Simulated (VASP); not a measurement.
A run of VASP 6.6.1 is set up as follows.

Contents of INCAR:

```
SYSTEM = MnNiB3
ALGO = Normal
EDIFF = 1E-6
ENCUT = 520
GGA = PE
ISIF = 2
ISMEAR = 0
ISPIN = 2
LASPH = .TRUE.
LCHARG = .TRUE.
LELF = .TRUE.
LMAXMIX = 4
LORBIT = 11
LREAL = .FALSE.
LVHAR = .TRUE.
LWAVE = .FALSE.
MAGMOM = 4 2 0 0 0
NBANDS = 28
NELM = 150
PREC = Accurate
SIGMA = 0.1
```

KPOINTS

```
k-points
0
G
  6 6 4
  0 0 0
```

File POSCAR:

```
MnNiB3
1.0
    3.8302055079      0.0000000032      0.0000000000
   -1.9151027567      3.3170552700      0.0000000000
    0.0000000000      0.0000000000      4.8008070710
Mn Ni B
1 1 3
Direct
    0.0000000000      0.0000000000      0.0000000000
    0.0000000000      0.0000000000      0.5000000000
    0.5000000000      0.0000000000      0.5000000000
    0.0000000000      0.5000000000      0.5000000000
    0.5000000000      0.5000000000      0.5000000000
```

Potentials or basis: VASP PAW PBE potentials, release 64 (Mn_pv, Ni, B).

Run with:

```console
$ cat potpaw_PBE.64/Mn_pv/POTCAR potpaw_PBE.64/Ni/POTCAR potpaw_PBE.64/B/POTCAR > POTCAR
$ mpirun -np 1 vasp_std > vasp.out
```

Estimate the net moment.

4.22 μB per cell.

What does it give for the site moments?

Mn +4.08; Ni +0.00; B -0.01 μB.

Estimate the pressure.

-0.1 GPa.

Stress tensor (GPa, compression positive):
```
-0.01  0.00  0.00
 0.00 -0.01  0.00
 0.00  0.00 -0.20
```

The PBE single point behind this (5 atoms in its input) took 47 s of wall time on one MPI rank of AMD EPYC 9R45 (Zen 5). The host was shared, so the time is rough.
